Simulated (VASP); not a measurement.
# TiO2 (I4_1/amd) in VASP: settings compared

The runs below take TiO2 through single point, with PBE, r2SCAN.

Everything below comes from runs of VASP 6.6.1. Logs are shortened: lines on timing, memory, paths and dates and some standing lists are left out, and cuts for length are marked.

## (1) The cell of the first run

The structure is tetragonal, space group I4_1/amd (No. 141). Conventional cell: a = 3.778 Å, b = 3.778 Å, c = 9.583 Å, α = 90.00°, β = 90.00°, γ = 90.00°. Within 2.6 Å of Ti (site symmetry -4m2) lie 6 O at 1.93 to 1.99 Å. Within 2.6 Å of O (site symmetry 2mm) lie 3 Ti at 1.93 to 1.99 Å and 2 O at 2.46 Å.

## (2) Single point, PBE

Contents of INCAR:

```
SYSTEM = TiO2
  PREC = Accurate
  ENCUT = 520
  EDIFF = 1E-6
  ISMEAR = 0
  SIGMA = 0.01
  LREAL = .FALSE.
  LASPH = .TRUE.
  NELM = 80
  ALGO = Normal
  ISIF = 2
  LWAVE = .FALSE.
  LCHARG = .TRUE.
  GGA = PE
  LELF = .TRUE.
  LVHAR = .TRUE.
  NBANDS = 33
```

Contents of KPOINTS:

```
regular mesh
0
G
  10 10 10
  0 0 0
```

Contents of POSCAR:

```
TiO2
1.0
   -1.8888992478      1.8888992478      4.7917228026
    1.8888992478     -1.8888992478      4.7917228026
    1.8888992478      1.8888992478     -4.7917228026
Ti O
2 4
Direct
    0.0000000000      0.0000000000      0.0000000000
    0.7500000000      0.2500000000      0.5000000000
    0.2072852571      0.2072852571      0.0000000000
    0.9572852571      0.4572852571      0.5000000000
    0.5427147429      0.0427147429      0.5000000000
    0.7927147429      0.7927147429      0.0000000000
```

Potentials or basis: VASP PAW PBE potentials, release 64 (Ti_sv, O).

The run is started by

```sh
$ cat potpaw_PBE.64/Ti_sv/POTCAR potpaw_PBE.64/O/POTCAR > POTCAR
$ mpirun -np 1 vasp_std > vasp.out
```

OUTCAR:

```text
SYSTEM = TiO2
   PREC = Accurate
   ENCUT = 520
   EDIFF = 1E-6
   ISMEAR = 0
   LREAL = .FALSE.
   LASPH = .TRUE.
   NELM = 80
   ISIF = 2
   GGA = PE

 ion  position               nearest neighbor table
   1  0.000  0.000  0.000-   5 1.93   4 1.93   5 1.93   4 1.93   3 1.99   6 1.99
   2  0.750  0.250  0.500-   6 1.93   3 1.93   6 1.93   3 1.93   4 1.99   5 1.99
   3  0.207  0.207  0.000-   2 1.93   2 1.93   1 1.99
   4  0.957  0.457  0.500-   1 1.93   1 1.93   2 1.99
   5  0.543  0.043  0.500-   1 1.93   1 1.93   2 1.99
   6  0.793  0.793  0.000-   2 1.93   2 1.93   1 1.99

  LATTYP: Found a body centered tetragonal cell.
 ALAT       =     3.7777984956
 C/A-ratio  =     2.5367805129

  Lattice vectors:

 A1 = (  -1.8888992478,   1.8888992478,   4.7917228026)
 A2 = (   1.8888992478,  -1.8888992478,   4.7917228026)
 A3 = (   1.8888992478,   1.8888992478,  -4.7917228026)

Analysis of symmetry for initial positions (statically):
=====================================================================
 Subroutine PRICEL returns:
 Original cell was already a primitive cell.

 Routine SETGRP: Setting up the symmetry group for a
 body centered tetragonal supercell.

 Subroutine GETGRP returns: Found 16 space group operations
 (whereof  8 operations were pure point group operations)
 out of a pool of 16 trial point group operations.

The static configuration has the point symmetry D_2d.
 The point group associated with its full space group is D_4h.

Analysis of symmetry for dynamics (positions and initial velocities):
=====================================================================
 Subroutine PRICEL returns:
 Original cell was already a primitive cell.

 Routine SETGRP: Setting up the symmetry group for a
 body centered tetragonal supercell.

 Subroutine GETGRP returns: Found 16 space group operations
 (whereof  8 operations were pure point group operations)
 out of a pool of 16 trial point group operations.

The dynamic configuration has the point symmetry D_2d.
 The point group associated with its full space group is D_4h.

 Subroutine INISYM returns: Found 16 space group operations
 (whereof  8 operations are pure point group operations),
 and found     1 'primitive' translations

----------------------------------------------------------------------------------------

                                     Primitive cell

  volume of cell :      68.3863

  direct lattice vectors                    reciprocal lattice vectors
    -1.888899248  1.888899248  4.791722803     0.000000000  0.264704431  0.104346604
     1.888899248 -1.888899248  4.791722803     0.264704431  0.000000000  0.104346604
     1.888899248  1.888899248 -4.791722803     0.264704431  0.264704431  0.000000000

  length of vectors
     5.486026627  5.486026627  5.486026627     0.284528820  0.284528820  0.374348596

  position of ions in fractional coordinates (direct lattice)
     0.000000000  0.000000000  0.000000000
     0.750000000  0.250000000  0.500000000
     0.207285257  0.207285257  0.000000000
     0.957285257  0.457285257  0.500000000
     0.542714743  0.042714743  0.500000000
     0.792714743  0.792714743  0.000000000

  ion indices of the primitive-cell ions
   primitive index   ion index
                 1           1
                 2           2
                 3           3
                 4           4
                 5           5
                 6           6

----------------------------------------------------------------------------------------

 KPOINTS: regular mesh

Automatic generation of k-mesh.
 Grid dimensions read from file:
 generate k-points for:   10   10   10

 Generating k-lattice:

  Cartesian coordinates                     Fractional coordinates (reciprocal lattice)
     0.000000000  0.026470443  0.010434660     0.100000000  0.000000000 -0.000000000
     0.026470443  0.000000000  0.010434660     0.000000000  0.100000000 -0.000000000
     0.026470443  0.026470443  0.000000000     0.000000000  0.000000000  0.100000000

  Length of vectors
     0.028452882  0.028452882  0.037434860

  Shift w.r.t. Gamma in fractional coordinates (k-lattice)
     0.000000000  0.000000000  0.000000000

 Subroutine IBZKPT returns following result:
 ===========================================

 Found    102 irreducible k-points:

 Following reciprocal coordinates:
            Coordinates               Weight
  0.000000  0.000000  0.000000      1.000000
  0.100000  0.000000  0.000000      8.000000
  0.200000  0.000000  0.000000      8.000000
  0.300000 -0.000000  0.000000      8.000000
  0.400000  0.000000  0.000000      8.000000
  0.500000  0.000000  0.000000      4.000000
[... 16 lines left out ...]
  0.300000  0.300000  0.000000      8.000000
  0.400000  0.300000  0.000000     16.000000
 [... further k-points ...]
   k-points           NKPTS =    102   k-points in BZ     NKDIM =    102   number of bands    NBANDS=     33
   number of dos      NEDOS =    301   number of ions     NIONS =      6
   total plane-waves  NPLWV =  74088
   dimension x,y,z NGX =    42 NGY =   42 NGZ =   42
   dimension x,y,z NGXF=    84 NGYF=   84 NGZF=   84
   ions per type =               2   4
   NGX,Y,Z   is equivalent  to a cutoff of  12.73, 12.73, 12.73 a.u.
   NGXF,Y,Z  is equivalent  to a cutoff of  25.45, 25.45, 25.45 a.u.
 SYSTEM =  TiO2
   PREC   = accura    normal or accurate (medium, high low for compatibility)
   ISTART =      0    job   : 0-new  1-cont  2-samecut
   ICHARG =      2    charge: 1-file 2-atom 10-const
   ISPIN  =      1    spin polarized calculation?
   LNONCOLLINEAR =      F non collinear calculations
   LSORBIT =      F    spin-orbit coupling
   LASPH  =      T    aspherical Exc in radial PAW
   ENCUT  =  520.0 eV  38.22 Ry    6.18 a.u.  10.20 10.20 10.20*2*pi/ulx,y,z
   NELM   =     80;   NELMIN=  2; NELMDL= -5     # of ELM steps
   EDIFF  = 0.1E-05   stopping-criterion for ELM
   LREAL  =      F    real-space projection
[... 7 lines left out ...]
   TEBEG  =    0.0;   TEEND  =   0.0 temperature during run
   PSTRESS=    0.0 pullay stress
   NELECT =      48.0000    total number of electrons
   NUPDOWN=      -1.0000    fix difference up-down
   EMIN   =  10.00;   EMAX   =-10.00  energy-range for DOS
   EFERMI =   0.00;   METHOD = LEGACY
   ISMEAR =     0;   SIGMA  =   0.01  broadening in eV -4-tet -1-fermi 0-gaus
   EFERMI_NEDOS =   21; number of points for ismear=-14 and -15
   IALGO  =     38    algorithm
   IMIX   =      4    mixing-type and parameters
     AMIX     =   0.40;   BMIX     =  1.00
     AMIX_MAG =   1.60;   BMIX_MAG =  1.00
  volume/ion in A,a.u.               =      11.40        76.92
  Fermi-wavevector in a.u.,A,eV,Ry     =   1.454897  2.749356 28.799783  2.116724
  Thomas-Fermi vector in A             =   2.571994
   LORBIT       =      0    0 simple, 1 ext, 2 COOP (PROOUT), +10 PAW based schemes
   GGA     = PE    functional components
   LHFCALC =     F    Hartree Fock is set to
   AEXX    =    0.0000 exact exchange contribution
   IVDW    =     0    specifies the selected vdW correction
   LEPSILON=     F    determine dielectric tensor
   LRPA    =     F    only Hartree local field effects (RPA)
 non-spin polarized calculation
 Gauss-broadening in eV      SIGMA  =   0.01
  energy-cutoff  :      520.00
  volume of cell :       68.39
 maximum number of plane-waves:      1858
 NGX is ok and might be reduce to    42

 number of electron      47.9999993 magnetization

 Free energy of the ion-electron system (eV)
  ---------------------------------------------------
  ext. energy  EPLUGINS =         0.00000000
  ---------------------------------------------------
  free energy    TOTEN  =       -53.83408767 eV

  energy without entropy =      -53.83408767  energy(sigma->0) =      -53.83408767

 E-fermi :   3.5509     XC(G=0): -10.7139

 val. band max:        3.3547351882   @ k =  -0.4000   0.4000   0.0000
 cond. band min:       5.4906749672   @ k =   0.0000   0.0000   0.0000
 fundamental gap:      2.1359397789
 Fermi energy:         3.5508922221

 k-point     1 :       0.0000    0.0000    0.0000
  band No.  band energies     occupation
      1     -53.0277      2.00000
      2     -52.9696      2.00000
      3     -29.4886      2.00000
      4     -29.2513      2.00000
      5     -29.2513      2.00000
      6     -29.1826      2.00000
[... 25 lines left out ...]
     32       8.6221      0.00000
     33       8.6982      0.00000

 k-point     2 :       0.1000    0.0000    0.0000
  band No.  band energies     occupation
      1     -53.0264      2.00000
      2     -52.9705      2.00000
      3     -29.4857      2.00000
      4     -29.2642      2.00000
      5     -29.2522      2.00000
      6     -29.1880      2.00000
[... 25 lines left out ...]
     32       8.7348      0.00000
     33       8.9862      0.00000

 k-point     3 :       0.2000    0.0000    0.0000
  band No.  band energies     occupation
      1     -53.0229      2.00000
      2     -52.9729      2.00000
      3     -29.4785      2.00000
      4     -29.2967      2.00000
      5     -29.2544      2.00000
      6     -29.2008      2.00000
[... 25 lines left out ...]
     32       9.0830      0.00000
     33       9.4179      0.00000

 k-point     4 :       0.3000   -0.0000    0.0000
  band No.  band energies     occupation
      1     -53.0179      2.00000
      2     -52.9765      2.00000
      3     -29.4699      2.00000
      4     -29.3359      2.00000
      5     -29.2568      2.00000
      6     -29.2132      2.00000
[... 673 lines left out ...]
     32       9.8222      0.00000
     33       9.9867      0.00000

 k-point    23 :       0.3000    0.3000    0.0000
  band No.  band energies     occupation
      1     -53.0057      2.00000
      2     -52.9856      2.00000
      3     -29.4434      2.00000
      4     -29.3865      2.00000
      5     -29.2969      2.00000
      6     -29.2517      2.00000
[... 25 lines left out ...]
     32       9.8304      0.00000
     33      10.6469      0.00000

 k-point    24 :       0.4000    0.3000    0.0000
  band No.  band energies     occupation
      1     -53.0020      2.00000
      2     -52.9882      2.00000
      3     -29.4464      2.00000
      4     -29.4078      2.00000
      5     -29.2990      2.00000
      6     -29.2677      2.00000
[... 25 lines left out ...]
     32       9.8395      0.00000
     33      10.7359      0.00000

 [... further k-points ...]

------------------------ aborting loop because EDIFF is reached ----------------------------------------

  FORCE on cell =-STRESS in cart. coord.  units (eV):
  Direction    XX          YY          ZZ          XY          YZ          ZX
  --------------------------------------------------------------------------------------
  -------------------------------------------------------------------------------------
  Total        2.2236541      2.2236541      2.4338933      0.0000000      0.0000000      0.0000000
  in kB       52.0965012     52.0965012     57.0220528      0.0000000      0.0000000      0.0000000
  external PRESSURE =      53.7383518 kB  Pullay stress =       0.0000000 kB

 VOLUME and BASIS-vectors are now :
 -----------------------------------------------------------------------------
  energy-cutoff  :      520.00
  volume of cell :       68.39
      direct lattice vectors                 reciprocal lattice vectors
    -1.888899248  1.888899248  4.791722803     0.000000000  0.264704431  0.104346604
     1.888899248 -1.888899248  4.791722803     0.264704431  0.000000000  0.104346604
     1.888899248  1.888899248 -4.791722803     0.264704431  0.264704431  0.000000000

 POSITION                                       TOTAL-FORCE (eV/Angst)
 -----------------------------------------------------------------------------------
      0.00000      0.00000      0.00000         0.000000      0.000000     -0.000000
     -0.00000      1.88890      2.39586         0.000000      0.000000     -0.000000
      0.00000      0.00000      1.98651        -0.000000      0.000000      0.106852
     -0.00000      1.88890      4.38237         0.000000     -0.000000      0.106852
      0.00000      1.88890      0.40935         0.000000     -0.000000     -0.106852
      0.00000      0.00000      7.59694        -0.000000      0.000000     -0.106852
 -----------------------------------------------------------------------------------
    total drift:                                0.000000     -0.000000      0.000000

  FREE ENERGIE OF THE ION-ELECTRON SYSTEM (eV)
  ---------------------------------------------------
  free  energy   TOTEN  =       -53.8340876674 eV

  energy  without entropy=      -53.8340876674  energy(sigma->0) =      -53.83408767
```

Wall time 8.2 min (1 thread of Intel Xeon 8259CL, shared host); peak memory 0.37 GiB.

Results:

* Free energy: -53.8341 eV
* Pressure: 5.4 GPa
* Largest force: 0.107 eV/Å
* Band gap on the k mesh: 2.14 eV (least direct gap 2.45 eV)

Forces on the atoms (eV/Å):
```
Ti   0.000  0.000  0.000
Ti   0.000  0.000  0.000
O    0.000  0.000  0.107
O    0.000  0.000  0.107
O    0.000  0.000 -0.107
O    0.000  0.000 -0.107
```

Caveat: the cell stands under pressure.

(Part 1 of 2 ends here.)
